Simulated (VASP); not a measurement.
# SiNi (P2_1/m) in VASP: single point with PBEsol

Aim: the single point of SiNi with PBEsol.

All numbers are computed with VASP 6.6.1; they aren't measurements. Logs are shortened: lines on timing, memory, paths and dates and some standing lists are left out, and cuts for length are marked.

**1. The cell of the first run**

The structure is monoclinic, space group P2_1/m (No. 11). Conventional cell: a = 5.088 Å, b = 3.358 Å, c = 11.556 Å, α = 90.00°, β = 90.00°, γ = 90.00°. Within 3.0 Å of Si (site symmetry m) lie 6 Ni at 2.26 to 2.38 Å and 2 Si at 2.65 Å. Within 3.0 Å of Si (site symmetry m) lie 6 Ni at 2.26 to 2.38 Å and 2 Si at 2.65 Å. Si (site symmetry m) has 6 Ni at 2.30 to 2.84 Å and 2 Si at 2.87 Å within 3.0 Å. Within 3.0 Å of Si (site symmetry m) lie 6 Ni at 2.26 to 2.38 Å and 2 Si at 2.65 Å. Within 3.0 Å of Ni (site symmetry m) lie 6 Si at 2.26 to 2.84 Å and 4 Ni at 2.64 to 2.67 Å. Ni (site symmetry m) has 6 Si at 2.26 to 2.38 Å and 4 Ni at 2.64 to 2.67 Å within 3.0 Å. Within 3.1 Å of Ni (site symmetry m) lie 6 Si at 2.30 to 2.62 Å and 4 Ni at 2.64 to 3.07 Å. Within 3.0 Å of Ni (site symmetry m) lie 6 Si at 2.26 to 2.38 Å and 4 Ni at 2.64 to 2.67 Å.

**2. Single point, PBEsol (the distance across one plane changed)**

INCAR reads:

```
SYSTEM = SiNi
PREC     = Accurate       ! precision mode
ENCUT    = 520            ! plane-wave cutoff, eV
EDIFF    = 1E-6           ! SCF threshold, eV
ISMEAR   = 0              ! smearing method
SIGMA    = 0.15           ! smearing width, eV
LREAL    = Auto         
LASPH    = .TRUE.         ! aspherical terms in the spheres
NELM     = 80             ! most SCF steps
ALGO     = Fast           ! electronic algorithm
ISIF     = 2              ! what is computed and relaxed
LWAVE    = .FALSE.        ! write WAVECAR
LCHARG   = .FALSE.        ! write CHGCAR
GGA      = PS             ! functional
NBANDS   = 70             ! bands
```

KPOINTS reads:

```
Automatic mesh
0
G
  8 12 4
  0 0 0
```

POSCAR reads:

```
SiNi
1.0
   -5.0878282958      0.0000000000      0.0000000000
    0.0000000000     -3.3577714519      0.0000000000
    0.0000000000      0.0000000000     11.5556604556
Si Ni
8 8
Direct
    0.6785723358      0.2500000000      0.7589535350
    0.6785723358      0.2500000000      0.2805879540
    0.8214276642      0.7500000000      0.0414051635
    0.8214276642      0.7500000000      0.5197707445
    0.1785723358      0.2500000000      0.9153259985
    0.1785723358      0.2500000000      0.4369604175
    0.3214276642      0.7500000000      0.1977776270
    0.3214276642      0.7500000000      0.6761432080
    0.9906992690      0.7500000000      0.8071875602
    0.9906992690      0.7500000000      0.3288219792
    0.5093007310      0.2500000000      0.0896391887
    0.5093007310      0.2500000000      0.5680047697
    0.4906992690      0.7500000000      0.8670919733
    0.4906992690      0.7500000000      0.3887263923
    0.0093007310      0.2500000000      0.1495436018
    0.0093007310      0.2500000000      0.6279091828
```

Potentials or basis: VASP PAW PBE potentials, release 64 (Si, Ni).

On the command line:

```bash
$ cat potpaw_PBE.64/Si/POTCAR potpaw_PBE.64/Ni/POTCAR > POTCAR
$ mpirun -np 1 vasp_std > vasp.out
```

OUTCAR:

```text
SYSTEM = SiNi
   PREC = Accurate
   ENCUT = 520
   EDIFF = 1E-6
   ISMEAR = 0
   LREAL = Auto
   LASPH = .TRUE.
   NELM = 80
   ISIF = 2
   GGA = PS

 ion  position               nearest neighbor table
   1  0.679  0.250  0.759-  16 2.26  13 2.30  13 2.30  12 2.37   9 2.38   9 2.38   8 2.65   8 2.65
                             5 3.12   5 3.12
   2  0.679  0.250  0.281-  15 2.26  14 2.30  14 2.30  11 2.37  10 2.38  10 2.38   7 2.65   7 2.65
                             6 3.12   6 3.12
   3  0.821  0.750  0.041-  15 2.30  15 2.30  11 2.38  11 2.38  13 2.62   9 2.84   5 2.87   5 2.87
                             7 3.12   7 3.12
   4  0.821  0.750  0.520-  14 2.26  16 2.30  16 2.30  10 2.37  12 2.38  12 2.38   6 2.65   6 2.65
                             8 3.12   8 3.12
   5  0.179  0.250  0.915-   9 2.30   9 2.30  13 2.38  13 2.38  11 2.62  15 2.84   3 2.87   3 2.87
                             1 3.12   1 3.12
   6  0.179  0.250  0.437-  12 2.26  10 2.30  10 2.30  16 2.37  14 2.38  14 2.38   4 2.65   4 2.65
                             2 3.12   2 3.12
   7  0.321  0.750  0.198-  10 2.26  11 2.30  11 2.30  14 2.37  15 2.38  15 2.38   2 2.65   2 2.65
                             3 3.12   3 3.12
   8  0.321  0.750  0.676-   9 2.26  12 2.30  12 2.30  13 2.37  16 2.38  16 2.38   1 2.65   1 2.65
                             4 3.12   4 3.12
   9  0.991  0.750  0.807-   8 2.26   5 2.30   5 2.30   1 2.38   1 2.38  13 2.64  13 2.64  16 2.67
                            16 2.67   3 2.84
  10  0.991  0.750  0.329-   7 2.26   6 2.30   6 2.30   4 2.37   2 2.38   2 2.38  14 2.64  14 2.64
                            15 2.67  15 2.67
  11  0.509  0.250  0.090-   7 2.30   7 2.30   2 2.37   3 2.38   3 2.38   5 2.62  15 2.64  15 2.64
                            13 3.07  13 3.07
  12  0.509  0.250  0.568-   6 2.26   8 2.30   8 2.30   1 2.37   4 2.38   4 2.38  16 2.64  16 2.64
                            14 2.67  14 2.67
  13  0.491  0.750  0.867-   1 2.30   1 2.30   8 2.37   5 2.38   5 2.38   3 2.62   9 2.64   9 2.64
                            11 3.07  11 3.07
  14  0.491  0.750  0.389-   4 2.26   2 2.30   2 2.30   7 2.37   6 2.38   6 2.38  10 2.64  10 2.64
                            12 2.67  12 2.67
  15  0.009  0.250  0.150-   2 2.26   3 2.30   3 2.30   7 2.38   7 2.38  11 2.64  11 2.64  10 2.67
                            10 2.67   5 2.84
  16  0.009  0.250  0.628-   1 2.26   4 2.30   4 2.30   6 2.37   8 2.38   8 2.38  12 2.64  12 2.64
                             9 2.67   9 2.67

  LATTYP: Found a simple orthorhombic cell.
 ALAT       =     3.3577714519
 B/A-ratio  =     1.5152396072
 C/A-ratio  =     3.4414672413

  Lattice vectors:

 A1 = (   0.0000000000,   3.3577714519,   0.0000000000)
 A2 = (  -5.0878282958,   0.0000000000,   0.0000000000)
 A3 = (   0.0000000000,   0.0000000000,  11.5556604556)

Analysis of symmetry for initial positions (statically):
=====================================================================
 Subroutine PRICEL returns:
 Original cell was already a primitive cell.

[... 167 lines left out ...]
   EFERMI_NEDOS =   21; number of points for ismear=-14 and -15
   IALGO  =     68    algorithm
   IMIX   =      4    mixing-type and parameters
     AMIX     =   0.40;   BMIX     =  1.00
     AMIX_MAG =   1.60;   BMIX_MAG =  1.00
  volume/ion in A,a.u.               =      12.34        83.26
  Fermi-wavevector in a.u.,A,eV,Ry     =   1.355256  2.561063 24.990082  1.836719
  Thomas-Fermi vector in A             =   2.482359
   LORBIT       =      0    0 simple, 1 ext, 2 COOP (PROOUT), +10 PAW based schemes
   GGA     = PS    functional components
   LHFCALC =     F    Hartree Fock is set to
   AEXX    =    0.0000 exact exchange contribution
   IVDW    =     0    specifies the selected vdW correction
   LEPSILON=     F    determine dielectric tensor
   LRPA    =     F    only Hartree local field effects (RPA)
 non-spin polarized calculation
 RMM-DIIS sequential band-by-band and
 Gauss-broadening in eV      SIGMA  =   0.15
  energy-cutoff  :      520.00
  volume of cell :      197.41
 maximum number of plane-waves:      5349
 NGX is ok and might be reduce to    40

 number of electron     112.0000070 magnetization

 Free energy of the ion-electron system (eV)
  ---------------------------------------------------
  ext. energy  EPLUGINS =         0.00000000
  ---------------------------------------------------
  free energy    TOTEN  =      -103.43359438 eV

  energy without entropy =     -103.38497308  energy(sigma->0) =     -103.40928373

 E-fermi :  10.0545     XC(G=0): -12.2189

 val. band max:       10.0538389094   @ k =   0.1250   0.4167   0.2500
 cond. band min:      10.0550890440   @ k =   0.0000   0.3333   0.0000
 fundamental gap:      0.0012501346
 Fermi energy:        10.0545125188

 k-point     1 :       0.0000    0.0000    0.0000
  band No.  band energies     occupation
      1      -2.9477      2.00000
      2      -2.0054      2.00000
      3      -1.4678      2.00000
      4       0.5988      2.00000
      5       1.3730      2.00000
      6       2.3330      2.00000
[... 1693 lines left out ...]
     67      13.1071      0.00000
     68      13.7655      0.00000

 [... further k-points ...]

 [bands above 68 left out]

------------------------ aborting loop because EDIFF is reached ----------------------------------------

  FORCE on cell =-STRESS in cart. coord.  units (eV):
  Direction    XX          YY          ZZ          XY          YZ          ZX
  --------------------------------------------------------------------------------------
  -------------------------------------------------------------------------------------
  Total       -3.1610180     -2.6876690     -9.9764880      0.0000000      0.0000000      1.0305385
  in kB      -25.6542431    -21.8126290    -80.9673485      0.0000000      0.0000000      8.3636620
  external PRESSURE =     -42.8114068 kB  Pullay stress =       0.0000000 kB

 VOLUME and BASIS-vectors are now :
 -----------------------------------------------------------------------------
  energy-cutoff  :      520.00
  volume of cell :      197.41
      direct lattice vectors                 reciprocal lattice vectors
    -5.087828296  0.000000000  0.000000000    -0.196547513  0.000000000  0.000000000
     0.000000000 -3.357771452  0.000000000     0.000000000 -0.297816577  0.000000000
     0.000000000  0.000000000 11.555660456     0.000000000  0.000000000  0.086537676

 POSITION                                       TOTAL-FORCE (eV/Angst)
 -----------------------------------------------------------------------------------
     -3.45246     -0.83944      8.77021        -0.092023      0.000000      0.275173
     -3.45246     -0.83944      3.24238        -0.079300      0.000000     -0.166464
     -4.17928     -2.51833      0.47846         0.362841      0.000000     -1.164492
     -4.17928     -2.51833      6.00629         0.002957      0.000000      0.021100
     -0.90855     -0.83944     10.57720        -0.362841      0.000000      1.164492
     -0.90855     -0.83944      5.04937        -0.002957      0.000000     -0.021100
[... 8 lines left out ...]
     -0.04732     -0.83944      1.72808        -0.076456      0.000000     -0.672169
     -0.04732     -0.83944      7.25591        -0.019525     -0.000000     -0.009792
 -----------------------------------------------------------------------------------
    total drift:                               -0.000008     -0.000000      0.000054

  FREE ENERGIE OF THE ION-ELECTRON SYSTEM (eV)
  ---------------------------------------------------
  free  energy   TOTEN  =      -103.4335943789 eV

  energy  without entropy=     -103.3849730792  energy(sigma->0) =     -103.40928373
```

OSZICAR:

```text
N       E                     dE             d eps       ncg     rms          rms(c)
DAV:   1     0.833949095914E+03    0.83395E+03   -0.47011E+04 17640   0.187E+03
DAV:   2    -0.188577815900E+02   -0.85281E+03   -0.81899E+03 17640   0.418E+02
DAV:   3    -0.113596221705E+03   -0.94738E+02   -0.87975E+02 18514   0.160E+02
[... 11 lines left out ...]
RMM:  15    -0.103433595505E+03   -0.19145E-03   -0.21723E-03 22600   0.171E-01    0.150E-01
RMM:  16    -0.103433604509E+03   -0.90033E-05   -0.45293E-04 22064   0.990E-02    0.722E-02
RMM:  17    -0.103433591153E+03    0.13356E-04   -0.14950E-04 21236   0.643E-02    0.272E-02
RMM:  18    -0.103433592565E+03   -0.14121E-05   -0.56337E-05 21016   0.393E-02    0.293E-02
RMM:  19    -0.103433594031E+03   -0.14660E-05   -0.23062E-05 20677   0.285E-02    0.181E-02
RMM:  20    -0.103433594379E+03   -0.34766E-06   -0.98673E-06 19265   0.136E-02
   1 F= -.10343359E+03 E0= -.10340928E+03  d E =-.486213E-01
```

stdout:

```text
POSCAR found type information on POSCAR SiNi
 POSCAR found :  2 types and      16 ions
 scaLAPACK will be used
 -----------------------------------------------------------------------------
|                                                                             |
|                                                                             |
|     You enforced a specific xc type in the INCAR file but a different       |
|     I HOPE YOU KNOW WHAT YOU ARE DOING!                                     |
|                                                                             |
 -----------------------------------------------------------------------------

 LDA part: xc-table for (Slater+PW92), standard interpolation
 POSCAR, INCAR and KPOINTS ok, starting setup
 FFT: planning ... GRIDC
 FFT: planning ... GRID_SOFT
 FFT: planning ... GRID
 WAVECAR not read
 entering main loop
```

It took 1.6 h on 1 thread of Oxide Virtual Turin-like, shared host; peak memory 1 GiB.

What came out:

| Property | Result |
| --- | --- |
| Free energy | -103.4336 eV |
| Pressure | -4.3 GPa |
| Largest force | 1.220 eV/Å |
| Band gap on the k mesh | zero (bands 56 and 57 overlap by 2.07 eV) |

Forces in eV/Å, atoms in the order of the input:
```
Si  -0.092  0.000  0.275
Si  -0.079  0.000 -0.166
Si   0.363  0.000 -1.164
Si   0.003  0.000  0.021
Si  -0.363  0.000  1.164
Si  -0.003  0.000 -0.021
Si   0.092  0.000 -0.275
Si   0.079  0.000  0.166
Ni   0.076  0.000  0.672
Ni   0.020  0.000  0.010
Ni   0.261  0.000 -0.920
Ni  -0.014  0.000  0.030
Ni  -0.261  0.000  0.920
Ni   0.014  0.000 -0.030
Ni  -0.076  0.000 -0.672
Ni  -0.020  0.000 -0.010
```

Stress tensor (GPa, compression positive):
```
-2.57  0.00  0.84
 0.00 -2.18  0.00
 0.84  0.00 -8.10
```

Caveat: the cell differs from its parent crystal (the distance across one plane changed); the stress differs along the axes, from -8 to -2 GPa; the PAW data sets were made with another functional, which shifts forces and pressure a little. Spin polarisation is off, so any magnetic state and its effect on volume and gap are missing.
